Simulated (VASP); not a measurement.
# HfB in VASP: settings compared

The runs below take HfB through single point, with PBE+U, PBE.

Program: VASP 6.6.1. These are calculated values, not measurements. Logs are shortened: lines on timing, memory, paths and dates and some standing lists are left out, and cuts for length are marked.

### 1 The cell of the first run

It takes space group Fm-3m (No. 225, cubic). Conventional cell: a = 4.620 Å, b = 4.620 Å, c = 4.620 Å, α = 90.00°, β = 90.00°, γ = 90.00°. Within 3.1 Å of Hf (site symmetry m-3m) lie 6 B at 2.31 Å. B (site symmetry m-3m) has 6 Hf at 2.31 Å within 3.1 Å.

### 2 Single point, PBE+U

The input, INCAR:

```
SYSTEM = HfB
PREC = Accurate
ENCUT = 500
EDIFF = 1E-6
ISMEAR = 0
SIGMA = 0.1
LREAL = .FALSE.
LASPH = .TRUE.
NELM = 200
ALGO = Normal
ISIF = 2
LWAVE = .FALSE.
LCHARG = .FALSE.
LMAXMIX = 4
LDAU = .TRUE.
LDAUTYPE = 1
LDAUL = 2 -1
LDAUU = 3.3 0
LDAUJ = 0.33 0
LDAUPRINT = 1
GGA = PE
NBANDS = 14
GGA_COMPAT = .FALSE.
```

The input, KPOINTS:

```
regular mesh
0
G
  8 8 8
  0 0 0
```

The input, POSCAR:

```
HfB
1.0
    0.0000000000      2.3100000000      2.3100000000
    2.3100000000      0.0000000000      2.3100000000
    2.3100000000      2.3100000000      0.0000000000
Hf B
1 1
Direct
    0.5000000000      0.5000000000      0.5000000000
    0.0000000000      0.0000000000      0.0000000000
```

Potentials or basis: VASP PAW PBE potentials, release 64 (Hf_pv, B).

Command:

```
cat potpaw_PBE.64/Hf_pv/POTCAR potpaw_PBE.64/B/POTCAR > POTCAR
mpirun -np 1 vasp_std > vasp.out
```

OUTCAR:

```text
SYSTEM = HfB
   PREC = Accurate
   ENCUT = 500
   EDIFF = 1E-6
   ISMEAR = 0
   LREAL = .FALSE.
   LASPH = .TRUE.
   NELM = 200
   ISIF = 2
   GGA = PE

 ion  position               nearest neighbor table
   1  0.500  0.500  0.500-   2 2.31   2 2.31   2 2.31   2 2.31   2 2.31   2 2.31
   2  0.000  0.000  0.000-   1 2.31   1 2.31   1 2.31   1 2.31   1 2.31   1 2.31

  LATTYP: Found a face centered cubic cell.
 ALAT       =     4.6200000000

  Lattice vectors:

 A1 = (   0.0000000000,   2.3100000000,   2.3100000000)
 A2 = (   2.3100000000,   0.0000000000,   2.3100000000)
 A3 = (   2.3100000000,   2.3100000000,   0.0000000000)

Analysis of symmetry for initial positions (statically):
=====================================================================
 Subroutine PRICEL returns:
 Original cell was already a primitive cell.

 Routine SETGRP: Setting up the symmetry group for a
 face centered cubic supercell.

 Subroutine GETGRP returns: Found 48 space group operations
 (whereof 48 operations were pure point group operations)
 out of a pool of 48 trial point group operations.

The static configuration has the point symmetry O_h .

Analysis of symmetry for dynamics (positions and initial velocities):
=====================================================================
 Subroutine PRICEL returns:
 Original cell was already a primitive cell.

 Routine SETGRP: Setting up the symmetry group for a
 face centered cubic supercell.

 Subroutine GETGRP returns: Found 48 space group operations
 (whereof 48 operations were pure point group operations)
 out of a pool of 48 trial point group operations.

The dynamic configuration has the point symmetry O_h .

 Subroutine INISYM returns: Found 48 space group operations
 (whereof 48 operations are pure point group operations),
 and found     1 'primitive' translations

----------------------------------------------------------------------------------------

                                     Primitive cell

  volume of cell :      24.6528

  direct lattice vectors                    reciprocal lattice vectors
     0.000000000  2.310000000  2.310000000    -0.216450216  0.216450216  0.216450216
     2.310000000  0.000000000  2.310000000     0.216450216 -0.216450216  0.216450216
     2.310000000  2.310000000  0.000000000     0.216450216  0.216450216 -0.216450216

  length of vectors
     3.266833329  3.266833329  3.266833329     0.374902772  0.374902772  0.374902772

[... 147 lines left out ...]
  o =  0.1259  v =  0.0000  0.0000  0.0000  0.0000  0.0000  0.0000 -0.5806  0.0000  0.8142 -0.0000      0.0000  0.0000  0.0000  0.0000  0.0000  0.0000  0.0000  0.0000  0.0000  0.0000
  o =  0.1259  v =  0.0000 -0.8142  0.0000 -0.5806 -0.0000  0.0000  0.0000  0.0000  0.0000  0.0000      0.0000  0.0000  0.0000  0.0000  0.0000  0.0000  0.0000  0.0000  0.0000  0.0000
  o =  0.1259  v =  0.0000  0.0000  0.0000  0.0000  0.0000  0.0000 -0.8142  0.0000 -0.5806 -0.0000      0.0000  0.0000  0.0000  0.0000  0.0000  0.0000  0.0000  0.0000  0.0000  0.0000
  o =  0.2614  v =  0.0000 -0.0000 -0.9994  0.0000 -0.0345  0.0000  0.0000  0.0000  0.0000  0.0000      0.0000  0.0000  0.0000  0.0000  0.0000  0.0000  0.0000  0.0000  0.0000  0.0000
  o =  0.2614  v =  0.0000  0.0000  0.0000  0.0000  0.0000  0.0000 -0.0000 -0.9994  0.0000 -0.0345      0.0000  0.0000  0.0000  0.0000  0.0000  0.0000  0.0000  0.0000  0.0000  0.0000
  o =  0.2614  v =  0.0000 -0.0000 -0.0345 -0.0000  0.9994  0.0000  0.0000  0.0000  0.0000  0.0000      0.0000  0.0000  0.0000  0.0000  0.0000  0.0000  0.0000  0.0000  0.0000  0.0000
  o =  0.2614  v =  0.0000  0.0000  0.0000  0.0000  0.0000  0.0000 -0.0000 -0.0345 -0.0000  0.9994      0.0000  0.0000  0.0000  0.0000  0.0000  0.0000  0.0000  0.0000  0.0000  0.0000

 number of electron      13.0000002 magnetization

 Free energy of the ion-electron system (eV)
  ---------------------------------------------------
  ext. energy  EPLUGINS =         0.00000000
  ---------------------------------------------------
  free energy    TOTEN  =       -14.95695159 eV

  energy without entropy =      -14.95041075  energy(sigma->0) =      -14.95368117

 E-fermi :   5.5666     XC(G=0): -12.3046

 val. band max:        5.5067649561   @ k =   0.2500   0.0000   0.0000
 cond. band min:       5.6163240148   @ k =   0.3750   0.2500   0.1250
 fundamental gap:      0.1095590587
 Fermi energy:         5.5665896505

 k-point     1 :       0.0000    0.0000    0.0000
  band No.  band energies     occupation
      1     -23.4133      2.00000
      2     -23.4133      2.00000
      3     -23.4133      2.00000
      4      -4.3709      2.00000
      5       8.0440      0.00000
      6       8.0440      0.00000
      7       8.0440      0.00000
      8       9.2766      0.00000
      9       9.2766      0.00000
     10       9.2766      0.00000
     11       9.8462      0.00000
     12       9.8462      0.00000
     13      16.7908      0.00000
     14      18.2801      0.00000
[... 377 lines left out ...]
      1     -24.0268      2.00000
      2     -23.6830      2.00000
      3     -23.5534      2.00000
      4       0.3889      2.00000
      5       1.6134      2.00000
      6       4.2230      2.00000
      7       4.7344      2.00000
      8      11.2216      0.00000
      9      11.2789      0.00000
     10      13.2582      0.00000
     11      16.8846      0.00000
     12      16.9050      0.00000
     13      18.1836      0.00000
     14      19.9775      0.00000

 [... further k-points ...]

------------------------ aborting loop because EDIFF is reached ----------------------------------------

  FORCE on cell =-STRESS in cart. coord.  units (eV):
  Direction    XX          YY          ZZ          XY          YZ          ZX
  --------------------------------------------------------------------------------------
  -------------------------------------------------------------------------------------
  Total        6.4385933      6.4385933      6.4385933      0.0000000      0.0000000     -0.0000000
  in kB      418.4423547    418.4423547    418.4423547      0.0000000      0.0000000     -0.0000000
  external PRESSURE =     418.4423547 kB  Pullay stress =       0.0000000 kB

 VOLUME and BASIS-vectors are now :
 -----------------------------------------------------------------------------
  energy-cutoff  :      500.00
  volume of cell :       24.65
      direct lattice vectors                 reciprocal lattice vectors
     0.000000000  2.310000000  2.310000000    -0.216450216  0.216450216  0.216450216
     2.310000000  0.000000000  2.310000000     0.216450216 -0.216450216  0.216450216
     2.310000000  2.310000000  0.000000000     0.216450216  0.216450216 -0.216450216

 POSITION                                       TOTAL-FORCE (eV/Angst)
 -----------------------------------------------------------------------------------
      2.31000      2.31000      2.31000         0.000000     -0.000000     -0.000000
      0.00000      0.00000      0.00000        -0.000000      0.000000      0.000000
 -----------------------------------------------------------------------------------
    total drift:                                0.000000     -0.000000      0.000000

  FREE ENERGIE OF THE ION-ELECTRON SYSTEM (eV)
  ---------------------------------------------------
  free  energy   TOTEN  =       -14.9569515894 eV

  energy  without entropy=      -14.9504107535  energy(sigma->0) =      -14.95368117
```

It took 9.3 s on 1 thread of Intel Xeon 8481C, shared host; peak memory 0.14 GiB.

What came out:

```yaml
Free_energy: -14.9570 eV
Pressure: 41.8 GPa
Band_gap_on_the_k_mesh: zero (an odd number of electrons rules out a gap without spin polarisation)
```

Levels at points of the mesh, in eV from the Fermi level:
```csv
k point,band 4,band 5,band 6,band 7,band 8,band 9,band 10,band 11
"(0.00, 0.00, 0.00)",-9.94,2.48,2.48,2.48,3.71,3.71,3.71,4.28
"(0.50, 0.00, 0.00)",-5.22,-4.38,-1.39,-1.39,6.90,6.90,7.75,8.06
"(0.50, 0.50, 0.00)",-6.86,-1.29,-0.94,2.07,2.07,6.33,8.36,8.36
```

Eigenvalues of the final occupation matrices:
```
    site  spin  trace               eigenvalues
site 1 d     1   0.90  0.13 0.13 0.13 0.26 0.26
site 1 d     2   0.90  0.13 0.13 0.13 0.26 0.26
```

Caveat: the cell stands under pressure; spin-orbit coupling is left out, which moves the levels of the heavy elements; an odd number of electrons without spin polarisation forces a metal; a magnetic or distorted state may lie lower; U without spin polarisation on a metal has little footing; the U is typed as a test and isn't derived for this compound.

### 3 Single point, PBE

This run uses another cell than the first one, of 14.38 Å³/atom.

The input, INCAR:

```
PREC = Accurate ; ENCUT = 500
EDIFF = 1E-6 ; ISMEAR = 1
SIGMA = 0.48 ; LREAL = False
LASPH = True ; NELM = 120
ALGO = Normal ; ISIF = 2
LWAVE = False ; LCHARG = False
GGA = PE ; NBANDS = 14
ISYM = 0 ; GGA_COMPAT = False
```

The input, KPOINTS:

```
Automatic mesh
0
Gamma
  6 6 6
  0.97 0.74 0.15
```

The input, POSCAR:

```
HfB
1.0
   -0.0000099126      2.4401948233      2.4409856418
    2.4274769773      0.0108963942      2.4300793351
    2.4327876591      2.4345991984      0.0055857123
Hf B
1 1
Direct
    0.5000000000      0.5000000000      0.5000000000
    0.0000000000      0.0000000000      0.0000000000
```

Potentials or basis: VASP PAW PBE potentials, release 64 (Hf_pv, B).

Command:

```
cat potpaw_PBE.64/Hf_pv/POTCAR potpaw_PBE.64/B/POTCAR > POTCAR
mpirun -np 1 vasp_std > vasp.out
```

It took 2.7 min on 1 thread of Intel Xeon 8481C, shared host; peak memory 0.22 GiB.

Results (log left out):

| Quantity | Value |
| --- | --- |
| Free energy | -17.4520 eV |
| Pressure | -3.0 GPa |
| Band gap on the k mesh | zero (an odd number of electrons rules out a gap without spin polarisation) |

Levels at points of the mesh, in eV from the Fermi level:
```
             k point  band 3  band 4  band 5  band 6  band 7  band 8  band 9  band 10  band 11  band 12
(-0.01, -0.04, 0.03)  -29.11   -8.99    1.81    1.86    2.02    2.51    3.09     3.74     4.31     4.74
```

Caveat: the cell stands under tension; spin-orbit coupling is left out, which moves the levels of the heavy elements; an odd number of electrons without spin polarisation forces a metal; a magnetic or distorted state may lie lower.

### 4 Single point, PBE

The input, INCAR:

```
SYSTEM = HfB
PREC = Accurate
ENCUT = 500
EDIFF = 1E-6
ISMEAR = 0
SIGMA = 0.1
LREAL = .False.
LASPH = .True.
NELM = 120
ALGO = Normal
ISIF = 2
LWAVE = .False.
LCHARG = .False.
GGA = PE
ISYM = 0
NBANDS = 14
GGA_COMPAT = .False.
```

The input, KPOINTS:

```
Automatic mesh
0
Gamma
  5 3 7
  0.25 0.25 0.25
```

The input, POSCAR:

```
HfB
1.0
    0.0000000000      2.3100000000      2.3100000000
    2.3100000000      0.0000000000      2.3100000000
    2.3100000000      2.3100000000      0.0000000000
Hf B
1 1
Direct
    0.5000000000      0.5000000000      0.5000000000
    0.0000000000      0.0000000000      0.0000000000
```

Command:

```
cat potpaw_PBE.64/Hf_pv/POTCAR potpaw_PBE.64/B/POTCAR > POTCAR
mpirun -np 1 vasp_std > vasp.out
```

It took 24 s on 1 thread of Intel Xeon 8481C, shared host; peak memory 0.16 GiB.

The run converged. Its results:

```yaml
Free_energy: -17.1501 eV
Pressure: 30.6 GPa
Band_gap_on_the_k_mesh: zero (an odd number of electrons rules out a gap without spin polarisation)
```

Levels at points of the mesh, in eV from the Fermi level:
| k point | band 5 | band 6 | band 7 | band 8 | band 9 | band 10 |
| --- | --- | --- | --- | --- | --- | --- |
| (0.05, 0.08, 0.04) | 1.83 | 1.95 | 2.28 | 2.59 | 3.57 | 4.32 |

Caveat: the cell stands under pressure; spin-orbit coupling is left out, which moves the levels of the heavy elements; an odd number of electrons without spin polarisation forces a metal; a magnetic or distorted state may lie lower.

### 5 Overview

```csv
level,U,cell,k mesh,smearing,LDAUTYPE,hund's J,gap on the mesh (eV),pressure (GPa)
PBE+U,"Hf d U = 3.3 eV, J = 0.33 eV","a = 3.267 Å, angles 60.0°, 2 atoms",8 × 8 × 8,gaussian 0.1 eV,1,0.33,none,41.8
PBE,-,"a = 3.452, b = 3.435, c = 3.442 Å, angles 59.8, 59.9, 59.8°, 2 atoms","6 × 6 × 6, shifted",methfessel-paxton 0.48 eV,-,-,none,-3.0
PBE,-,"a = 3.267 Å, angles 60.0°, 2 atoms","5 × 3 × 7, shifted",gaussian 0.1 eV,-,-,none,30.6
```

Alike in all rows: task single point; potentials or basis VASP PAW PBE potentials, release 64 (Hf_pv, B); no spin polarisation; cutoff (eV) 500.

Caveats: spin-orbit coupling is left out, which moves the levels of the heavy elements; an odd number of electrons without spin polarisation forces a metal; a magnetic or distorted state may lie lower; the cell stands under pressure (at least some runs); U without spin polarisation on a metal has little footing (at least some runs); the U is typed as a test and isn't derived for this compound (at least some runs); the cell stands under tension (at least some runs).

Total energies depend on the potentials used, so only differences within one code and one set of settings carry meaning.

The gap in the log of VASP goes by the Fermi energy; the results here count the filled bands.